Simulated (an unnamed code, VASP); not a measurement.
# Two plane-wave programs on Ta2N

Contents of INCAR:

```
SYSTEM = Ta2N
  ALGO = Normal
  EDIFF = 1E-7
  ENCUT = 520
  ISIF = 2
  ISMEAR = 0
  LASPH = .TRUE.
  LCHARG = .FALSE.
  LREAL = .FALSE.
  LWAVE = .FALSE.
  NBANDS = 20
  NELM = 60
  PREC = Accurate
  SIGMA = 0.15
```

The input KPOINTS:

```
k-points
0
G
  18 18 10
  0 0 0
```

POSCAR

```
Ta2N
1.0
    3.0045312940      0.0000000000      0.0000000000
   -1.5022656470      2.6020004270      0.0000000000
    0.0000000000      0.0000000000      4.5737979888
Ta N
2 1
Direct
    0.6666666667      0.3333333333      0.7466885012
    0.3333333333      0.6666666667      0.2533114988
    0.0000000000      0.0000000000      0.0000000000
```

Input for the unnamed code:

```yaml
crystal:
  lattice:
    - [3.004531294, 0.0, 0.0]
    - [-1.502265647, 2.602000427, 0.0]
    - [0.0, 0.0, 4.5737979888]
  atoms:
    - { symbol: Ta, position: [0.6666666667, 0.3333333333, 0.7466885012] }
    - { symbol: Ta, position: [0.3333333333, 0.6666666667, 0.2533114988] }
    - { symbol: "N", position: [0.0, 0.0, 0.0] }
basis:
  ecutwfc: 520.0
kpoints:
  mp_grid: { grid: [18, 18, 10] }
hamiltonian:
  xc: lda
  pseudopotentials: { kind: paw, paw: { folder: soft_1 } }
scf:
  occupations: { method: gaussian, width: 0.15 }
output:
  forces: true
  stress: true
  eigenvalues: true
```

Alike in both runs: task single point; functional LDA; k mesh 18 × 18 × 10; occupations gaussian, width 0.15 eV; no spin polarisation.

|  | VASP | unnamed code |
| --- | --- | --- |
| version | VASP 6.6.1 | unnamed code |
| potentials or method | VASP PAW LDA potentials, release 64 (Ta_pv, N) | scalar-relativistic, plane waves, PAW |
| plane-wave cutoff (eV) | 520 | 520 |
| valence electrons in the cell | 27 | 31 |

|  | VASP | unnamed code | unnamed code less VASP |
| --- | --- | --- | --- |
| gap on the k mesh at the Fermi level (eV) | none | none | - |
| rms of the force components (eV/Å) | 0.241 | 0.210 | -0.0316 |

The unnamed code warns that its potentials were made for another functional, while VASP's fit it. LDA's correlation is that of Perdew and Zunger in VASP and of Perdew and Wang (1992) in the unnamed code. Atom by atom the forces differ by 0.032 eV/Å (rms over components). A gap of «none» marks a metal or a gap that the smearing closes. VASP's potentials hold 27 valence electrons a cell and the unnamed code's 31, so a difference there can come from the potentials and not from the codes.

Spin-orbit coupling is off throughout.

How long it took:

- unnamed code: 13 s of wall time on 2 threads of an Arm Neoverse N1, started by `dft run input.yaml --threads 2 --pin off --max-ram 4096MiB --backend cpu --events-out ev --progress --plain --runs-dir out`.

Each time is that of a single run on a host shared with other jobs, which can slow it. A run may also have computed things that aren't shown. The unnamed code was a development build. These times show the scale of the cost.
